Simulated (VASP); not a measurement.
# SiTe3 (Pm-3m) in VASP: single point with PBE

Aim: the single point of SiTe3 with PBE.

All numbers are computed with VASP 6.6.1; they aren't measurements. Logs are shortened: lines on timing, memory, paths and dates and some standing lists are left out, and cuts for length are marked.

## Step 1: The cell of the first run

Symmetry: Pm-3m, No. 221, cubic system. The conventional cell has a = 4.706 Å, b = 4.706 Å, c = 4.706 Å, α = 90.00°, β = 90.00°, γ = 90.00°. Within 4.4 Å of Si (site symmetry m-3m) lie 12 Te at 3.33 Å. Te (site symmetry 4/mmm) has 4 Si at 3.33 Å and 8 Te at 3.33 Å within 4.4 Å.

## Step 2: Single point, PBE

File INCAR:

```
SYSTEM = SiTe3
  PREC = Accurate
  ENCUT = 500
  EDIFF = 1E-6
  ISMEAR = 0
  SIGMA = 0.1
  LREAL = .FALSE.
  LASPH = .TRUE.
  NELM = 120
  ALGO = Normal
  ISIF = 2
  LWAVE = .FALSE.
  LCHARG = .FALSE.
  GGA = PE
  NBANDS = 19
  GGA_COMPAT = .FALSE.
```

File KPOINTS:

```
Automatic mesh
0
G
  10 10 10
  0 0 0
```

File POSCAR:

```
SiTe3
1.0
    4.7061508930      0.0000000000      0.0000000000
    0.0000000000      4.7061508930      0.0000000000
    0.0000000000      0.0000000000      4.7061508930
Si Te
1 3
Direct
    0.0000000000      0.0000000000      0.0000000000
    0.0000000000      0.5000000000      0.5000000000
    0.5000000000      0.0000000000      0.5000000000
    0.5000000000      0.5000000000      0.0000000000
```

Potentials or basis: VASP PAW PBE potentials, release 64 (Si, Te).

Launch:

```
> cat potpaw_PBE.64/Si/POTCAR potpaw_PBE.64/Te/POTCAR > POTCAR
> mpirun -np 1 vasp_std > vasp.out
```

OUTCAR:

```text
SYSTEM = SiTe3
   PREC = Accurate
   ENCUT = 500
   EDIFF = 1E-6
   ISMEAR = 0
   LREAL = .FALSE.
   LASPH = .TRUE.
   NELM = 120
   ISIF = 2
   GGA = PE

 ion  position               nearest neighbor table
   1  0.000  0.000  0.000-   2 3.33   3 3.33   4 3.33   2 3.33   3 3.33   2 3.33   4 3.33   2 3.33
                             3 3.33   4 3.33   3 3.33   4 3.33
   2  0.000  0.500  0.500-   1 3.33   3 3.33   4 3.33   1 3.33   4 3.33   1 3.33   3 3.33   1 3.33
                             3 3.33   4 3.33   4 3.33   3 3.33
   3  0.500  0.000  0.500-   1 3.33   2 3.33   4 3.33   1 3.33   4 3.33   2 3.33   4 3.33   4 3.33
                             1 3.33   2 3.33   1 3.33   2 3.33
   4  0.500  0.500  0.000-   1 3.33   2 3.33   3 3.33   2 3.33   3 3.33   1 3.33   3 3.33   3 3.33
                             1 3.33   2 3.33   2 3.33   1 3.33

  LATTYP: Found a simple cubic cell.
 ALAT       =     4.7061508930

  Lattice vectors:

 A1 = (   4.7061508930,   0.0000000000,   0.0000000000)
 A2 = (   0.0000000000,   4.7061508930,   0.0000000000)
 A3 = (   0.0000000000,   0.0000000000,   4.7061508930)

Analysis of symmetry for initial positions (statically):
=====================================================================
 Subroutine PRICEL returns:
 Original cell was already a primitive cell.

 Routine SETGRP: Setting up the symmetry group for a
 simple cubic supercell.

 Subroutine GETGRP returns: Found 48 space group operations
 (whereof 48 operations were pure point group operations)
 out of a pool of 48 trial point group operations.

The static configuration has the point symmetry O_h .

Analysis of symmetry for dynamics (positions and initial velocities):
=====================================================================
 Subroutine PRICEL returns:
 Original cell was already a primitive cell.

 Routine SETGRP: Setting up the symmetry group for a
 simple cubic supercell.

 Subroutine GETGRP returns: Found 48 space group operations
 (whereof 48 operations were pure point group operations)
 out of a pool of 48 trial point group operations.

The dynamic configuration has the point symmetry O_h .

 Subroutine INISYM returns: Found 48 space group operations
 (whereof 48 operations are pure point group operations),
 and found     1 'primitive' translations

----------------------------------------------------------------------------------------

                                     Primitive cell

  volume of cell :     104.2312

  direct lattice vectors                    reciprocal lattice vectors
     4.706150893  0.000000000  0.000000000     0.212487874  0.000000000  0.000000000
     0.000000000  4.706150893  0.000000000     0.000000000  0.212487874  0.000000000
     0.000000000  0.000000000  4.706150893     0.000000000  0.000000000  0.212487874

  length of vectors
     4.706150893  4.706150893  4.706150893     0.212487874  0.212487874  0.212487874

  position of ions in fractional coordinates (direct lattice)
     0.000000000  0.000000000  0.000000000
     0.000000000  0.500000000  0.500000000
     0.500000000  0.000000000  0.500000000
     0.500000000  0.500000000  0.000000000

  ion indices of the primitive-cell ions
   primitive index   ion index
                 1           1
                 2           2
                 3           3
                 4           4

----------------------------------------------------------------------------------------

 KPOINTS: Automatic mesh

Automatic generation of k-mesh.
 Grid dimensions read from file:
 generate k-points for:   10   10   10

 Generating k-lattice:

  Cartesian coordinates                     Fractional coordinates (reciprocal lattice)
     0.021248787  0.000000000  0.000000000     0.100000000  0.000000000  0.000000000
     0.000000000  0.021248787  0.000000000     0.000000000  0.100000000  0.000000000
     0.000000000  0.000000000  0.021248787     0.000000000  0.000000000  0.100000000

  Length of vectors
     0.021248787  0.021248787  0.021248787

  Shift w.r.t. Gamma in fractional coordinates (k-lattice)
     0.000000000  0.000000000  0.000000000

 Subroutine IBZKPT returns following result:
 ===========================================

 Found     56 irreducible k-points:

 Following reciprocal coordinates:
            Coordinates               Weight
  0.000000  0.000000  0.000000      1.000000
  0.100000  0.000000  0.000000      6.000000
  0.200000  0.000000  0.000000      6.000000
  0.300000  0.000000  0.000000      6.000000
  0.400000  0.000000  0.000000      6.000000
  0.500000  0.000000  0.000000      3.000000
[... 16 lines left out ...]
  0.200000  0.100000  0.100000     24.000000
  0.300000  0.100000  0.100000     24.000000
 [... further k-points ...]
   k-points           NKPTS =     56   k-points in BZ     NKDIM =     56   number of bands    NBANDS=     19
   number of dos      NEDOS =    301   number of ions     NIONS =      4
   total plane-waves  NPLWV =  46656
   dimension x,y,z NGX =    36 NGY =   36 NGZ =   36
   dimension x,y,z NGXF=    72 NGYF=   72 NGZF=   72
   ions per type =               1   3
   NGX,Y,Z   is equivalent  to a cutoff of  12.72, 12.72, 12.72 a.u.
   NGXF,Y,Z  is equivalent  to a cutoff of  25.43, 25.43, 25.43 a.u.
 SYSTEM =  SiTe3
   PREC   = accura    normal or accurate (medium, high low for compatibility)
   ISTART =      0    job   : 0-new  1-cont  2-samecut
   ICHARG =      2    charge: 1-file 2-atom 10-const
   ISPIN  =      1    spin polarized calculation?
   LNONCOLLINEAR =      F non collinear calculations
   LSORBIT =      F    spin-orbit coupling
   LASPH  =      T    aspherical Exc in radial PAW
   ENCUT  =  500.0 eV  36.75 Ry    6.06 a.u.   8.58  8.58  8.58*2*pi/ulx,y,z
   NELM   =    120;   NELMIN=  2; NELMDL= -5     # of ELM steps
   EDIFF  = 0.1E-05   stopping-criterion for ELM
   LREAL  =      F    real-space projection
   EDIFFG = 0.1E-04   stopping-criterion for IOM
   NSW    =      0    number of steps for IOM
   IBRION =     -1    ionic relax: 0-MD 1-quasi-New 2-CG
   NFREE  =      0    steps in history (QN), initial steepest desc. (CG)
   ISIF   =      2    stress and relaxation
   ISYM   =      2    0-nonsym 1-usesym 2-fastsym
   POTIM  = 0.5000    time-step for ionic-motion
   TEBEG  =    0.0;   TEEND  =   0.0 temperature during run
   PSTRESS=    0.0 pullay stress
   NELECT =      22.0000    total number of electrons
   NUPDOWN=      -1.0000    fix difference up-down
   EMIN   =  10.00;   EMAX   =-10.00  energy-range for DOS
   EFERMI =   0.00;   METHOD = LEGACY
   ISMEAR =     0;   SIGMA  =   0.10  broadening in eV -4-tet -1-fermi 0-gaus
   EFERMI_NEDOS =   21; number of points for ismear=-14 and -15
   IALGO  =     38    algorithm
   IMIX   =      4    mixing-type and parameters
     AMIX     =   0.40;   BMIX     =  1.00
     AMIX_MAG =   1.60;   BMIX_MAG =  1.00
  volume/ion in A,a.u.               =      26.06       175.85
  Fermi-wavevector in a.u.,A,eV,Ry     =   0.974727  1.841968 12.926809  0.950094
  Thomas-Fermi vector in A             =   2.105210
   LORBIT       =      0    0 simple, 1 ext, 2 COOP (PROOUT), +10 PAW based schemes
   GGA     = PE    functional components
   LHFCALC =     F    Hartree Fock is set to
   AEXX    =    0.0000 exact exchange contribution
   IVDW    =     0    specifies the selected vdW correction
   LEPSILON=     F    determine dielectric tensor
   LRPA    =     F    only Hartree local field effects (RPA)
 non-spin polarized calculation
 Gauss-broadening in eV      SIGMA  =   0.10
  energy-cutoff  :      500.00
  volume of cell :      104.23
 maximum number of plane-waves:      2680
 NGX is ok and might be reduce to    36

 number of electron      21.9999997 magnetization

 Free energy of the ion-electron system (eV)
  ---------------------------------------------------
  ext. energy  EPLUGINS =         0.00000000
  ---------------------------------------------------
  free energy    TOTEN  =       -12.36298058 eV

  energy without entropy =      -12.34527812  energy(sigma->0) =      -12.35412935

 E-fermi :   7.8815     XC(G=0): -10.1075

 val. band max:        7.8773379840   @ k =   0.1000   0.0000   0.0000
 cond. band min:       7.8957086713   @ k =   0.5000   0.2000   0.2000
 fundamental gap:      0.0183706873
 Fermi energy:         7.8814698130

 k-point     1 :       0.0000    0.0000    0.0000
  band No.  band energies     occupation
      1      -6.0899      2.00000
      2      -1.9650      2.00000
      3      -1.9650      2.00000
      4       1.6733      2.00000
      5       2.5309      2.00000
      6       2.5309      2.00000
[... 11 lines left out ...]
     18      11.9736      0.00000
     19      11.9736      0.00000

 k-point     2 :       0.1000    0.0000    0.0000
  band No.  band energies     occupation
      1      -6.0318      2.00000
      2      -2.1508      2.00000
      3      -1.9516      2.00000
      4       1.4297      2.00000
      5       2.5966      2.00000
      6       2.5966      2.00000
[... 11 lines left out ...]
     18      12.1394      0.00000
     19      12.1883      0.00000

 k-point     3 :       0.2000    0.0000    0.0000
  band No.  band energies     occupation
      1      -5.8595      2.00000
      2      -2.6282      2.00000
      3      -1.9159      2.00000
      4       1.2147      2.00000
      5       2.7915      2.00000
      6       2.7915      2.00000
[... 11 lines left out ...]
     18      12.4613      0.00000
     19      13.0869      0.00000

 k-point     4 :       0.3000    0.0000    0.0000
  band No.  band energies     occupation
      1      -5.5827      2.00000
      2      -3.2337      2.00000
      3      -1.8704      2.00000
      4       1.1462      2.00000
      5       3.1072      2.00000
      6       3.1072      2.00000
[... 407 lines left out ...]
     18      12.1519      0.00000
     19      12.1523      0.00000

 k-point    23 :       0.2000    0.1000    0.1000
  band No.  band energies     occupation
      1      -5.7449      2.00000
      2      -2.6235      2.00000
      3      -2.1548      2.00000
      4       0.8719      2.00000
      5       3.1783      2.00000
      6       3.2424      2.00000
[... 11 lines left out ...]
     18      12.6610      0.00000
     19      12.6939      0.00000

 k-point    24 :       0.3000    0.1000    0.1000
  band No.  band energies     occupation
      1      -5.4701      2.00000
      2      -3.1879      2.00000
      3      -2.0970      2.00000
      4       0.8380      2.00000
      5       3.3253      2.00000
      6       3.4157      2.00000
[... 11 lines left out ...]
     18      13.7382      0.00000
     19      13.7756      0.00000

 [... further k-points ...]

------------------------ aborting loop because EDIFF is reached ----------------------------------------

  FORCE on cell =-STRESS in cart. coord.  units (eV):
  Direction    XX          YY          ZZ          XY          YZ          ZX
  --------------------------------------------------------------------------------------
  -------------------------------------------------------------------------------------
  Total       -0.0484003     -0.0484003     -0.0484003     -0.0000000     -0.0000000      0.0000000
  in kB       -0.7439796     -0.7439796     -0.7439796     -0.0000000     -0.0000000      0.0000000
  external PRESSURE =      -0.7439796 kB  Pullay stress =       0.0000000 kB

 VOLUME and BASIS-vectors are now :
 -----------------------------------------------------------------------------
  energy-cutoff  :      500.00
  volume of cell :      104.23
      direct lattice vectors                 reciprocal lattice vectors
     4.706150893  0.000000000  0.000000000     0.212487874  0.000000000  0.000000000
     0.000000000  4.706150893  0.000000000     0.000000000  0.212487874  0.000000000
     0.000000000  0.000000000  4.706150893     0.000000000  0.000000000  0.212487874

 POSITION                                       TOTAL-FORCE (eV/Angst)
 -----------------------------------------------------------------------------------
      0.00000      0.00000      0.00000         0.000000      0.000000      0.000000
      0.00000      2.35308      2.35308         0.000000      0.000000      0.000000
      2.35308      0.00000      2.35308         0.000000      0.000000      0.000000
      2.35308      2.35308      0.00000         0.000000      0.000000      0.000000
 -----------------------------------------------------------------------------------
    total drift:                               -0.000000      0.000000      0.000000

  FREE ENERGIE OF THE ION-ELECTRON SYSTEM (eV)
  ---------------------------------------------------
  free  energy   TOTEN  =       -12.3629805800 eV

  energy  without entropy=      -12.3452781179  energy(sigma->0) =      -12.35412935
```

It took 56 s on 1 thread of Intel Xeon 8481C, shared host; peak memory 0.26 GiB.

Results:

- Free energy: -12.3630 eV
- Pressure: -0.1 GPa
- Band gap on the k mesh: zero (bands 11 and 12 overlap by 2.79 eV)

Levels at points of the mesh, in eV from the Fermi level:
```csv
k point,band 8,band 9,band 10,band 11,band 12,band 13,band 14,band 15
"(0.00, 0.00, 0.00)",-0.70,-0.70,-0.70,0.08,0.08,0.08,3.88,3.88
"(0.50, 0.00, 0.00)",-3.23,-2.24,-1.98,-0.28,0.33,0.77,0.77,1.88
"(0.50, 0.50, 0.00)",-2.77,-2.48,-2.34,-2.34,-0.62,1.79,1.93,2.88
"(0.50, 0.50, 0.50)",-5.93,1.96,1.96,2.16,2.16,2.16,3.32,3.32
```

Caveat: spin-orbit coupling is left out, which moves the levels of the heavy elements.
